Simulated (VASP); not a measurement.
Here is a VASP 6.6.1 calculation.

File INCAR:

```
  ALGO = Normal
  EDIFF = 1E-6
  ENCUT = 400
  GGA = PE
  GGA_COMPAT = False
  ISIF = 2
  ISMEAR = -1
  LASPH = True
  LCHARG = False
  LREAL = Auto
  LWAVE = False
  NBANDS = 166
  NELM = 120
  PREC = Accurate
  SIGMA = 0.01
```

The input KPOINTS:

```
Automatic mesh
0
Gamma
  2 2 2
  0.5 0.5 0.5
```

The input POSCAR:

```
Zn16Se15S
1.0
   -5.6648850000      5.6648850000     -5.6648850000
    5.6648850000      5.6648850000      5.6648850000
    5.6648850000     -5.6648850000     -5.6648850000
Zn Se S
16 15 1
Direct
   -0.0000439237     -0.0006504080     -0.0004026024
    0.0008316002      0.2505609884      0.7495823293
    0.0007704870      0.5001919811      0.5001413723
   -0.0005440753      0.7499103977      0.2487462548
    0.2516054234      0.0019473043      0.7519635600
    0.2593079952      0.2507186513      0.5002827063
    0.2513081455      0.5023019275      0.2513091199
    0.2492036000      0.7497941285     -0.0002339351
    0.5004010916      0.0098178674      0.5003725415
    0.5000700775      0.2506183361      0.2590915438
    0.5005584658      0.5000774729      0.0010200337
    0.5003035390      0.7512503979      0.7495835362
    0.7518472561      0.0013435847      0.2511165932
    0.7500309504      0.2505259971      0.0012312493
    0.7415295962      0.4917071525      0.7413050306
    0.7500684493      0.7512978527      0.5004617087
    0.0031014875      0.0022957344      0.2518479545
    0.0007201898      0.2507930855      0.0005406377
   -0.0021954547      0.4996118307      0.7492070905
    0.0008193786      0.7510627387      0.5004795508
    0.2520358601      0.0020502865      0.0028280914
    0.2514479992      0.2508820746      0.7487666974
    0.2513007644      0.4990847163      0.5003539185
    0.2520050485      0.7534604843      0.2520713310
    0.5006130611      0.0018076066      0.7488134589
    0.5005098723      0.4992150042      0.2514229962
    0.5004928745      0.7506934859      0.0003496876
    0.7486796886      0.0015757146      0.5002959458
    0.7486254899      0.2505964703      0.2514283055
    0.7492980724      0.4993762719     -0.0024235420
    0.7493793169      0.7480130539      0.7493353944
    0.5003308092      0.2507733570      0.5002763141
```

Potentials or basis: VASP PAW PBE potentials, release 64 (Zn, Se, S).

Run with:

```bash
$ cat potpaw_PBE.64/Zn/POTCAR potpaw_PBE.64/Se/POTCAR potpaw_PBE.64/S/POTCAR > POTCAR
$ mpirun -np 1 vasp_std > vasp.out
```

(1) What does it give for the band gap on the k mesh?

(2) Predict the largest force.

Answers

(1) 3.12 eV.

(2) 0.028 eV/Å.

Run time: the PBE single point behind this (32 atoms in its input) took 31 min (wall time) on one MPI rank of Intel Xeon 8259CL. The host was shared, so the time is rough.
